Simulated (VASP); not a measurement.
Wanted: the native input for a VASP 6.6.1 run.

```yaml
Task: single point
Functional: PBE
Potentials_or_basis: VASP PAW PBE potentials, release 64 (Hg, Te, F)
Cutoff: 600 eV
k_mesh: 2 × 2 × 3
Occupations: gaussian, width 0.15 eV
Spin: no spin polarisation
Dipole_correction: no
Further_INCAR_settings: ALGO = Normal; EDIFF = 1e-06; NBANDS = 30
```

The structure of Hg2TeF2 lies in POSCAR:

```
Hg2TeF2
1.0
    5.8691682285      0.0000000000      0.0000000000
   -2.9345841143      5.0828487850      0.0000000000
    0.0000000000      0.0000000000      4.2212250459
Hg Te F
2 1 2
Direct
    0.3333333333      0.6666666667      0.5000000000
    0.6666666667      0.3333333333      0.5000000000
    0.0000000000      0.0000000000      0.0000000000
    0.3333333333      0.6666666667      0.0000000000
    0.6666666667      0.3333333333      0.0000000000
```

The cell was generated, and may not be a known phase.

The input as run:

INCAR

```
SYSTEM = Hg2TeF2
  PREC = Accurate
  ENCUT = 600
  EDIFF = 1E-6
  ISMEAR = 0
  SIGMA = 0.15
  LREAL = .FALSE.
  LASPH = .TRUE.
  NELM = 120
  ALGO = Normal
  ISIF = 2
  LWAVE = .FALSE.
  LCHARG = .TRUE.
  GGA = PE
  LELF = .TRUE.
  LVHAR = .TRUE.
  NBANDS = 30
  GGA_COMPAT = .FALSE.
```

KPOINTS

```
Automatic mesh
0
G
  2 2 3
  0 0 0
```

Potentials or basis: VASP PAW PBE potentials, release 64 (Hg, Te, F).

Run with:

```console
$ cat potpaw_PBE.64/Hg/POTCAR potpaw_PBE.64/Te/POTCAR potpaw_PBE.64/F/POTCAR > POTCAR
$ mpirun -np 1 vasp_std > vasp.out
```

It gave:

```
Pressure               : 0.7 GPa
Band gap on the k mesh : 0.43 eV (least direct gap 0.67 eV)
```

Caveat: the k points lie up to 0.62 Å⁻¹ apart; spin-orbit coupling is left out, which moves the levels of the heavy elements.

Wall time 37 s on 1 thread of Intel Xeon 8481C (shared host), peak memory 0.27 GiB.
